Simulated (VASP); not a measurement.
# Ba2Tl5V3O12 (P-3m1) in VASP: notebook

The runs below take Ba2Tl5V3O12 through single point, with PBE.

Program: VASP 6.6.1. These are calculated values, not measurements. Logs are shortened: lines on timing, memory, paths and dates and some standing lists are left out, and cuts for length are marked.

## (1) The cell of the first run

It takes space group P-3m1 (No. 164, trigonal). The conventional cell has a = 8.154 Å, b = 8.154 Å, c = 6.921 Å, α = 90.00°, β = 90.00°, γ = 120.00°. Within 3.7 Å of Ba (site symmetry 3m) lie 6 O at 2.80 Å and 2 Ba at 3.26 to 3.66 Å. Within 2.4 Å of V (site symmetry 2/m) lie 4 O at 1.82 Å. Tl (site symmetry 2/m) has 4 O at 2.53 Å and 2 Tl at 3.03 Å within 3.3 Å. Within 3.6 Å of Tl (site symmetry 3m) lie 6 O at 2.73 Å and 3 V at 2.82 Å and 3 Tl at 3.03 Å. O (site symmetry 1) has 1 V at 1.82 Å within 2.4 Å.

## (2) Single point, PBE

The input, INCAR:

```
  ALGO = Normal
  EDIFF = 1E-6
  ENCUT = 600
  GGA = PE
  GGA_COMPAT = F
  ISIF = 2
  ISMEAR = 0
  KPAR = 4
  LASPH = T
  LCHARG = F
  LREAL = F
  LWAVE = F
  NBANDS = 115
  NELM = 120
  PREC = Accurate
  SIGMA = 0.1
```

The input, KPOINTS:

```
k-points
0
Gamma
  6 6 6
```

The input, POSCAR:

```
Ba2Tl5V3O12
1.0
    8.1542137957      0.0000000000      0.0000000000
   -4.0771068978      7.0617562949      0.0000000000
    0.0000000000      0.0000000000      6.9212780000
Ba V Tl O
2 3 5 12
Direct
    0.0000000000      0.0000000000      0.2355200000
    0.0000000000      0.0000000000      0.7644800000
    0.5000000000      0.0000000000      0.0000000000
    0.0000000000      0.5000000000      0.0000000000
    0.5000000000      0.5000000000      0.0000000000
    0.5000000000      0.0000000000      0.5000000000
    0.0000000000      0.5000000000      0.5000000000
    0.5000000000      0.5000000000      0.5000000000
    0.3333333333      0.6666666667      0.2248920000
    0.6666666667      0.3333333333      0.7751080000
    0.3388990000      0.3433360000      0.8144420000
    0.6566640000      0.9955630000      0.8144420000
    0.0044370000      0.6611010000      0.8144420000
    0.3433360000      0.3388990000      0.1855580000
    0.9955630000      0.6566640000      0.1855580000
    0.6611010000      0.0044370000      0.1855580000
    0.6611010000      0.6566640000      0.1855580000
    0.3433360000      0.0044370000      0.1855580000
    0.9955630000      0.3388990000      0.1855580000
    0.6566640000      0.6611010000      0.8144420000
    0.0044370000      0.3433360000      0.8144420000
    0.3388990000      0.9955630000      0.8144420000
```

Potentials or basis: VASP PAW PBE potentials, release 64 (Ba_sv, V_sv, Tl_d, O).

The run is started by

```
> cat potpaw_PBE.64/Ba_sv/POTCAR potpaw_PBE.64/V_sv/POTCAR potpaw_PBE.64/Tl_d/POTCAR potpaw_PBE.64/O/POTCAR > POTCAR
> mpirun -np 4 vasp_std > vasp.out
```

OUTCAR:

```text
EDIFF = 1E-6
   ENCUT = 600
   GGA = PE
   ISIF = 2
   ISMEAR = 0
   LASPH = T
   LREAL = F
   NELM = 120
   PREC = Accurate

 ion  position               nearest neighbor table
   1  0.000  0.000  0.236-  15 2.80  19 2.80  17 2.80  14 2.80  16 2.80  18 2.80   2 3.26   2 3.66

   2  0.000  0.000  0.764-  21 2.80  13 2.80  11 2.80  20 2.80  22 2.80  12 2.80   1 3.26   1 3.66

   3  0.500  0.000  0.000-  12 1.82  18 1.82  16 1.82  22 1.82   9 2.82  10 2.82   6 3.46   6 3.46
[... 13 lines left out ...]
  10  0.667  0.333  0.775-  12 2.73  21 2.73  22 2.73  13 2.73  20 2.73  11 2.73   3 2.82   4 2.82
                             5 2.82   6 3.03   7 3.03   8 3.03
  11  0.339  0.343  0.814-   5 1.82   8 2.53  10 2.73   2 2.80
  12  0.657  0.996  0.814-   3 1.82   6 2.53  10 2.73   2 2.80
  13  0.004  0.661  0.814-   4 1.82   7 2.53  10 2.73   2 2.80
  14  0.343  0.339  0.186-   5 1.82   8 2.53   9 2.73   1 2.80
  15  0.996  0.657  0.186-   4 1.82   7 2.53   9 2.73   1 2.80
  16  0.661  0.004  0.186-   3 1.82   6 2.53   9 2.73   1 2.80
  17  0.661  0.657  0.186-   5 1.82   8 2.53   9 2.73   1 2.80
  18  0.343  0.004  0.186-   3 1.82   6 2.53   9 2.73   1 2.80
  19  0.996  0.339  0.186-   4 1.82   7 2.53   9 2.73   1 2.80
  20  0.657  0.661  0.814-   5 1.82   8 2.53  10 2.73   2 2.80
  21  0.004  0.343  0.814-   4 1.82   7 2.53  10 2.73   2 2.80
  22  0.339  0.996  0.814-   3 1.82   6 2.53  10 2.73   2 2.80

  LATTYP: Found a hexagonal cell.
 ALAT       =     8.1542137957
 C/A-ratio  =     0.8487977104

  Lattice vectors:

 A1 = (   8.1542137957,   0.0000000000,   0.0000000000)
 A2 = (  -4.0771068978,   7.0617562949,   0.0000000000)
 A3 = (   0.0000000000,   0.0000000000,   6.9212780000)

Analysis of symmetry for initial positions (statically):
=====================================================================
 Subroutine PRICEL returns:
 Original cell was already a primitive cell.

 Routine SETGRP: Setting up the symmetry group for a
 hexagonal supercell.

 Subroutine GETGRP returns: Found 12 space group operations
 (whereof 12 operations were pure point group operations)
 out of a pool of 24 trial point group operations.

The static configuration has the point symmetry D_3d.

Analysis of symmetry for dynamics (positions and initial velocities):
=====================================================================
 Subroutine PRICEL returns:
 Original cell was already a primitive cell.

 Routine SETGRP: Setting up the symmetry group for a
 hexagonal supercell.

 Subroutine GETGRP returns: Found 12 space group operations
 (whereof 12 operations were pure point group operations)
 out of a pool of 24 trial point group operations.

The dynamic configuration has the point symmetry D_3d.

 Subroutine INISYM returns: Found 12 space group operations
 (whereof 12 operations are pure point group operations),
 and found     1 'primitive' translations

----------------------------------------------------------------------------------------

                                     Primitive cell

  volume of cell :     398.5484

  direct lattice vectors                    reciprocal lattice vectors
     8.154213796  0.000000000  0.000000000     0.122635980  0.070803916  0.000000000
    -4.077106898  7.061756295  0.000000000     0.000000000  0.141607832  0.000000000
     0.000000000  0.000000000  6.921278000     0.000000000  0.000000000  0.144481987

  length of vectors
     8.154213796  8.154213796  6.921278000     0.141607832  0.141607832  0.144481987

  position of ions in fractional coordinates (direct lattice)
     0.000000000  0.000000000  0.235520000
     0.000000000  0.000000000  0.764480000
     0.500000000  0.000000000  0.000000000
     0.000000000  0.500000000  0.000000000
     0.500000000  0.500000000  0.000000000
     0.500000000  0.000000000  0.500000000
[... 14 lines left out ...]
     0.004437000  0.343336000  0.814442000
     0.338899000  0.995563000  0.814442000

  ion indices of the primitive-cell ions
   primitive index   ion index
                 1           1
                 2           2
                 3           3
                 4           4
                 5           5
                 6           6
[... 14 lines left out ...]
                21          21
                22          22

----------------------------------------------------------------------------------------

 KPOINTS: k-points

Automatic generation of k-mesh.
 Grid dimensions read from file:
 generate k-points for:    6    6    6

 Generating k-lattice:

  Cartesian coordinates                     Fractional coordinates (reciprocal lattice)
     0.020439330  0.011800653  0.000000000     0.166666667 -0.000000000  0.000000000
     0.000000000  0.023601305  0.000000000     0.000000000  0.166666667  0.000000000
     0.000000000  0.000000000  0.024080331     0.000000000  0.000000000  0.166666667

  Length of vectors
     0.023601305  0.023601305  0.024080331

  Shift w.r.t. Gamma in fractional coordinates (k-lattice)
     0.000000000  0.000000000  0.000000000

 Subroutine IBZKPT returns following result:
 ===========================================

 Found     34 irreducible k-points:

 Following reciprocal coordinates:
            Coordinates               Weight
  0.000000  0.000000  0.000000      1.000000
  0.166667  0.000000  0.000000      6.000000
  0.333333  0.000000  0.000000      6.000000
  0.500000  0.000000  0.000000      3.000000
  0.166667  0.166667  0.000000      6.000000
  0.333333  0.166667  0.000000     12.000000
[... 16 lines left out ...]
  0.500000  0.000000  0.333333      6.000000
  0.166667  0.166667  0.333333     12.000000
 [... further k-points ...]
   k-points           NKPTS =     34   k-points in BZ     NKDIM =     34   number of bands    NBANDS=    115
   number of dos      NEDOS =    301   number of ions     NIONS =     22
   total plane-waves  NPLWV = 274400
   dimension x,y,z NGX =    70 NGY =   70 NGZ =   56
   dimension x,y,z NGXF=   140 NGYF=  140 NGZF=  112
   ions per type =               2   3   5  12
   NGX,Y,Z   is equivalent  to a cutoff of  14.27, 14.27, 13.45 a.u.
   NGXF,Y,Z  is equivalent  to a cutoff of  28.54, 28.54, 26.90 a.u.
 SYSTEM =  unknown system
   PREC   = accura    normal or accurate (medium, high low for compatibility)
   ISTART =      0    job   : 0-new  1-cont  2-samecut
   ICHARG =      2    charge: 1-file 2-atom 10-const
   ISPIN  =      1    spin polarized calculation?
   LNONCOLLINEAR =      F non collinear calculations
   LSORBIT =      F    spin-orbit coupling
   LASPH  =      T    aspherical Exc in radial PAW
   ENCUT  =  600.0 eV  44.10 Ry    6.64 a.u.  16.29 16.29 13.82*2*pi/ulx,y,z
   NELM   =    120;   NELMIN=  2; NELMDL= -5     # of ELM steps
   EDIFF  = 0.1E-05   stopping-criterion for ELM
   LREAL  =      F    real-space projection
   EDIFFG = 0.1E-04   stopping-criterion for IOM
   NSW    =      0    number of steps for IOM
   IBRION =     -1    ionic relax: 0-MD 1-quasi-New 2-CG
   NFREE  =      0    steps in history (QN), initial steepest desc. (CG)
   ISIF   =      2    stress and relaxation
   ISYM   =      2    0-nonsym 1-usesym 2-fastsym
   POTIM  = 0.5000    time-step for ionic-motion
   TEBEG  =    0.0;   TEEND  =   0.0 temperature during run
   PSTRESS=    0.0 pullay stress
   NELECT =     196.0000    total number of electrons
   NUPDOWN=      -1.0000    fix difference up-down
   EMIN   =  10.00;   EMAX   =-10.00  energy-range for DOS
   EFERMI =   0.00;   METHOD = LEGACY
   ISMEAR =     0;   SIGMA  =   0.10  broadening in eV -4-tet -1-fermi 0-gaus
   EFERMI_NEDOS =   21; number of points for ismear=-14 and -15
   IALGO  =     38    algorithm
   IMIX   =      4    mixing-type and parameters
     AMIX     =   0.40;   BMIX     =  1.00
     AMIX_MAG =   1.60;   BMIX_MAG =  1.00
  volume/ion in A,a.u.               =      18.12       122.25
  Fermi-wavevector in a.u.,A,eV,Ry     =   1.292210  2.441923 22.719105  1.669807
  Thomas-Fermi vector in A             =   2.423932
   LORBIT       =      0    0 simple, 1 ext, 2 COOP (PROOUT), +10 PAW based schemes
   GGA     = PE    functional components
   LHFCALC =     F    Hartree Fock is set to
   AEXX    =    0.0000 exact exchange contribution
   IVDW    =     0    specifies the selected vdW correction
   LEPSILON=     F    determine dielectric tensor
   LRPA    =     F    only Hartree local field effects (RPA)
 non-spin polarized calculation
 Gauss-broadening in eV      SIGMA  =   0.10
  energy-cutoff  :      600.00
  volume of cell :      398.55
 maximum number of plane-waves:     13342
 NGX is ok and might be reduce to    70
   NGX = 33   NGY = 33   NGZ = 27

 number of electron     195.9999980 magnetization

 Free energy of the ion-electron system (eV)
  ---------------------------------------------------
  ext. energy  EPLUGINS =         0.00000000
  ---------------------------------------------------
  free energy    TOTEN  =      -127.81946314 eV

  energy without entropy =     -127.80449975  energy(sigma->0) =     -127.81198144

 E-fermi :   3.5563     XC(G=0):  -9.6604

 val. band max:        3.4412357625   @ k =   0.1667   0.1667   0.5000
 cond. band min:       3.5696743336   @ k =   0.1667   0.0000   0.5000
 fundamental gap:      0.1284385712
 Fermi energy:         3.5563205225

 k-point     1 :       0.0000    0.0000    0.0000
  band No.  band energies     occupation
      1     -61.3465      2.00000
      2     -61.3463      2.00000
      3     -61.3463      2.00000
      4     -35.2670      2.00000
      5     -35.2636      2.00000
      6     -35.2636      2.00000
[... 2701 lines left out ...]
    109       5.6327      0.00000
    110       5.7697      0.00000

 [... further k-points ...]

 [bands above 110 left out]

------------------------ aborting loop because EDIFF is reached ----------------------------------------

  FORCE on cell =-STRESS in cart. coord.  units (eV):
  Direction    XX          YY          ZZ          XY          YZ          ZX
  --------------------------------------------------------------------------------------
  -------------------------------------------------------------------------------------
  Total        1.2441704      1.2441704      1.0707275      0.0000000     -0.0000000     -0.0000000
  in kB        5.0016045      5.0016045      4.3043583      0.0000000     -0.0000000     -0.0000000
  external PRESSURE =       4.7691891 kB  Pullay stress =       0.0000000 kB

 VOLUME and BASIS-vectors are now :
 -----------------------------------------------------------------------------
  energy-cutoff  :      600.00
  volume of cell :      398.55
      direct lattice vectors                 reciprocal lattice vectors
     8.154213796  0.000000000  0.000000000     0.122635980  0.070803916  0.000000000
    -4.077106898  7.061756295  0.000000000     0.000000000  0.141607832  0.000000000
     0.000000000  0.000000000  6.921278000     0.000000000  0.000000000  0.144481987

 POSITION                                       TOTAL-FORCE (eV/Angst)
 -----------------------------------------------------------------------------------
      0.00000      0.00000      1.63010        -0.000000      0.000000      0.113757
      0.00000      0.00000      5.29118        -0.000000      0.000000     -0.113757
      4.07711      0.00000      0.00000        -0.000000      0.000000     -0.000000
     -2.03855      3.53088      0.00000        -0.000000      0.000000     -0.000000
      2.03855      3.53088      0.00000        -0.000000      0.000000     -0.000000
      4.07711      0.00000      3.46064        -0.000000      0.000000     -0.000000
[... 14 lines left out ...]
     -1.36364      2.42456      5.63698         0.010404     -0.010184     -0.055297
     -1.29556      7.03042      5.63698        -0.014022     -0.003918     -0.055297
 -----------------------------------------------------------------------------------
    total drift:                                0.000000     -0.000000      0.000000

  FREE ENERGIE OF THE ION-ELECTRON SYSTEM (eV)
  ---------------------------------------------------
  free  energy   TOTEN  =      -127.8194631425 eV

  energy  without entropy=     -127.8044997474  energy(sigma->0) =     -127.81198144
```

It took 13 min on 4 MPI ranks of AMD EPYC 9R45 (Zen 5), shared host; peak memory 1.6 GiB.

Results:

```yaml
Free_energy: -127.8195 eV
Pressure: 0.5 GPa
Largest_force: 0.114 eV/Å
Band_gap_on_the_k_mesh: zero (band 98 reaches 4.11 eV, above the bottom of band 99 at 3.14 eV)
```

Forces in eV/Å, atoms in the order of the input:
```
Ba   0.000  0.000  0.114
Ba   0.000  0.000 -0.114
V    0.000  0.000  0.000
V    0.000  0.000  0.000
V    0.000  0.000  0.000
Tl   0.000  0.000  0.000
Tl   0.000  0.000  0.000
Tl   0.000  0.000  0.000
Tl   0.000  0.000  0.003
Tl   0.000  0.000 -0.003
O   -0.010 -0.010 -0.055
O    0.014 -0.004 -0.055
O   -0.004  0.014 -0.055
O   -0.004 -0.014  0.055
O   -0.010  0.010  0.055
O    0.014  0.004  0.055
O    0.010  0.010  0.055
O   -0.014  0.004  0.055
O    0.004 -0.014  0.055
O    0.004  0.014 -0.055
O    0.010 -0.010 -0.055
O   -0.014 -0.004 -0.055
```

Caveat: spin-orbit coupling is left out, which moves the levels of the heavy elements; the run has no spin polarisation; semilocal functionals often make such compounds metallic where correlation or magnetic order opens a gap, which also shifts bond lengths.

## (3) Single point, PBE, collinear spin, ferromagnetic start

The input, INCAR:

```
PREC = Accurate ; ENCUT = 600
EDIFF = 1E-6 ; ISMEAR = 0
SIGMA = 0.1 ; LREAL = F
LASPH = T ; NELM = 200
ALGO = Normal ; ISIF = 2
LWAVE = F ; LCHARG = F
ISPIN = 2 ; MAGMOM = 0 0 2 2 2 0 0 0 0 0 0 0 0 0 0 0 0 0 0 0 0 0
LORBIT = 11 ; LMAXMIX = 4
GGA = PE ; NBANDS = 119
GGA_COMPAT = F ; KPAR = 4
```

The input, KPOINTS:

```
regular mesh
0
Gamma
  3 3 4
```

POSCAR is that of step 2.

Potentials or basis: VASP PAW PBE potentials, release 64 (Ba_sv, V_sv, Tl_d, O).

The run is started by

```
> cat potpaw_PBE.64/Ba_sv/POTCAR potpaw_PBE.64/V_sv/POTCAR potpaw_PBE.64/Tl_d/POTCAR potpaw_PBE.64/O/POTCAR > POTCAR
> mpirun -np 4 vasp_std > vasp.out
```

Run time: 8.9 min. Hardware: 4 MPI ranks of Intel Xeon 6975P-C (Granite Rapids), shared host; peak memory 1.4 GiB.

Results (log left out):

* Free energy: -127.7421 eV
* Pressure: 0.7 GPa
* Largest force: 0.108 eV/Å
* Band gap on the k mesh: zero (filled and empty bands overlap)
* Net moment: 0.00 μB per cell
* Valence electrons inside the program's atomic spheres: Ba 7.85; V 11.67; Tl 11.13, 11.25; O 4.93

Forces on the atoms (eV/Å):
```
Ba   0.000  0.000  0.108
Ba   0.000  0.000 -0.108
V    0.000  0.000  0.000
V    0.000  0.000  0.000
V    0.000  0.000  0.000
Tl   0.000  0.000  0.000
Tl   0.000  0.000  0.000
Tl   0.000  0.000  0.000
Tl   0.000  0.000 -0.030
Tl   0.000  0.000  0.030
O    0.040 -0.005 -0.011
O   -0.016  0.037 -0.011
O   -0.024 -0.032 -0.011
O   -0.024  0.032  0.011
O    0.040  0.005  0.011
O   -0.016 -0.037  0.011
O   -0.040  0.005  0.011
O    0.016 -0.037  0.011
O    0.024  0.032  0.011
O    0.024 -0.032 -0.011
O   -0.040 -0.005 -0.011
O    0.016  0.037 -0.011
```

Stress tensor (GPa, compression positive):
```
0.40 0.00 0.00
0.00 0.40 0.00
0.00 0.00 1.27
```

Levels at points of the mesh, in eV from the Fermi level:
Spin up:
```
           k point  band 96  band 97  band 98  band 99  band 100  band 101
(0.00, 0.00, 0.00)    -0.48    -0.36    -0.12     0.17      0.76      0.76
(0.00, 0.00, 0.50)    -0.34     0.30     0.73     0.73      0.76      0.76
```
Spin down:
```csv
k point,band 94,band 95,band 96,band 97,band 98,band 99,band 100,band 101,band 102,band 103
"(0.00, 0.00, 0.00)",-0.69,-0.48,-0.48,-0.36,-0.12,0.17,0.76,0.76,0.90,1.44
"(0.00, 0.00, 0.50)",-0.64,-0.56,-0.34,0.30,0.73,0.73,0.76,0.76,1.57,1.79
```

Caveat: spin-orbit coupling is left out, which moves the levels of the heavy elements; semilocal functionals often make such compounds metallic where correlation or magnetic order opens a gap, which also shifts bond lengths. With open d or f shells a metallic result of PBE can be an artefact of self-interaction; +U or a hybrid may open a gap.
